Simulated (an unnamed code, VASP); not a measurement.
## TiAl in VASP and in the unnamed code

INCAR

```
SYSTEM = TiAl
ALGO     = Fast           ! electronic algorithm
EDIFF    = 1E-7           ! SCF threshold, eV
ENCUT    = 520            ! plane-wave cutoff, eV
ISIF     = 2              ! what is computed and relaxed
ISMEAR   = 0              ! smearing method
LASPH    = .TRUE.         ! aspherical terms in the spheres
LCHARG   = .TRUE.         ! write CHGCAR
LELF     = .TRUE.         ! ELF
LREAL    = .FALSE.        ! projectors in reciprocal space
LVHAR    = .TRUE.       
LWAVE    = .FALSE.        ! write WAVECAR
NBANDS   = 14             ! bands
NELM     = 100            ! most SCF steps
PREC     = Accurate       ! precision mode
SIGMA    = 0.15           ! smearing width, eV
```

KPOINTS

```
k-points
0
G
  16 16 16
  0 0 0
```

File POSCAR:

```
TiAl
1.0
    2.9570738908      0.0000000000      0.0000000000
    0.0000000000      2.9570738908      0.0000000000
    0.0000000000      0.0000000000      3.9054074875
Ti Al
1 1
Direct
    0.0000000000      0.0000000000      0.0000000000
    0.5000000000      0.5000000000      0.5000000000
```

Input for the unnamed code:

```yaml
crystal:
  lattice:
    - [2.9570738908, 0.0, 0.0]
    - [0.0, 2.9570738908, 0.0]
    - [0.0, 0.0, 3.9054074875]
  atoms:
    - { symbol: Ti, position: [0.0, 0.0, 0.0] }
    - { symbol: Al, position: [0.5, 0.5, 0.5] }
basis:
  ecutwfc: 520.0
kpoints:
  mp_grid: { grid: [16, 16, 16] }
hamiltonian:
  xc: lda
  pseudopotentials: { kind: paw, paw: { folder: soft_1 } }
scf:
  occupations: { method: gaussian, width: 0.15 }
output:
  forces: true
  stress: true
  eigenvalues: true
```

Alike in both runs: task single point; functional LDA; k mesh 16 × 16 × 16; occupations gaussian, width 0.15 eV; no spin polarisation.

```csv
,VASP,unnamed code
version,VASP 6.6.1,unnamed code
potentials or method,"VASP PAW LDA potentials, release 64 (Ti_sv, Al)","scalar-relativistic, plane waves, PAW"
plane-wave cutoff (eV),520,520
valence electrons in the cell,15,15
```

```tsv
	VASP	unnamed code	unnamed code less VASP
gap on the k mesh at the Fermi level (eV)	none	none	-
pressure (GPa)	-11.2	-11.3	-0.12
traceless stress, the component that is largest in VASP (GPa)	3.55	3.56	+0.008
```

The unnamed code warns that its potentials were made for another functional, while VASP's fit it. LDA's correlation is that of Perdew and Zunger in VASP and of Perdew and Wang (1992) in the unnamed code. A gap of «none» marks a metal or a gap that the smearing closes.

Run times:

- unnamed code: 3.5 s of wall time on 1 thread of an AMD EPYC 9R45 (Zen 5), started by `dft run input.yaml --threads 1 --pin off --max-ram 2048MiB --backend cpu --events-out ev --progress --plain --runs-dir out`.

Each time is that of a single run on a shared host, so it is rough. A run may also have computed things that aren't shown. The unnamed code was a development build.
